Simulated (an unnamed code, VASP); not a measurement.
## One calculation of Sr, two programs

INCAR

```
SYSTEM = Sr
PREC = Accurate
ENCUT = 520
EDIFF = 1E-6
ISMEAR = 0
SIGMA = 0.1
LREAL = .False.
LASPH = .True.
NELM = 60
ALGO = Normal
ISIF = 2
LWAVE = .False.
LCHARG = .False.
GGA = PS
NBANDS = 17
```

File KPOINTS:

```
regular mesh
0
Gamma
  6 6 4
  0 0 0
```

File POSCAR:

```
Sr
1.0
    3.3015722709      0.0000000000      0.0000000000
   -1.6507861355      2.8592454591      0.0000000000
    0.0000000000      0.0000000000      5.3919889975
Sr
2
Direct
    0.3333333333      0.6666666667      0.2500000000
    0.6666666667      0.3333333333      0.7500000000
```

Input for the unnamed code:

```yaml
crystal:
  lattice:
    - [3.3015722709, 0.0, 0.0]
    - [-1.6507861355, 2.8592454591, 0.0]
    - [0.0, 0.0, 5.3919889975]
  atoms:
    - { symbol: Sr, position: [0.3333333333, 0.6666666667, 0.25] }
    - { symbol: Sr, position: [0.6666666667, 0.3333333333, 0.75] }
basis:
  ecutwfc: 420
kpoints:
  mp_grid: { grid: [6, 6, 4] }
hamiltonian:
  xc: pbesol
scf:
  occupations: { method: gaussian, width: 0.1 }
output:
  forces: true
  stress: true
  eigenvalues: true
```

Alike in both runs: task single point; functional PBEsol; k mesh 6 × 6 × 4; occupations gaussian, width 0.1 eV; no spin polarisation.

|  | VASP | unnamed code |
| --- | --- | --- |
| version | VASP 6.6.1 | unnamed code |
| potentials or method | VASP PAW PBE potentials, release 64 (Sr_sv) | scalar-relativistic, plane waves, PAW |
| plane-wave cutoff (eV) | 520 | 420 |
| valence electrons in the cell | 20 | 20 |

|  | VASP | unnamed code | unnamed code less VASP |
| --- | --- | --- | --- |
| gap on the k mesh at the Fermi level (eV) | none | none | - |
| pressure (GPa) | 23.7 | 23.4 | -0.33 |
| traceless stress, the component that is largest in VASP (GPa) | -1.14 | -1.14 | 0.000 |

VASP's potentials were made for PBE, not for PBEsol. A gap of «none» marks a metal or a gap that the smearing closes.

The k mesh is coarse, so the values compare programs but aren't converged.

Time and hardware:

- unnamed code: 0.69 s of wall time on 1 thread of an Intel Xeon Platinum 8488C (Sapphire Rapids), started by `dft run input.yaml --threads 1 --pin off --max-ram 2560MiB --backend cpu --events-out ev --progress --plain --runs-dir out`.

Each time is that of a single run on a host shared with other jobs, which can slow it. A time includes anything else that the run computed. The unnamed code was a development build. These times show the scale of the cost.
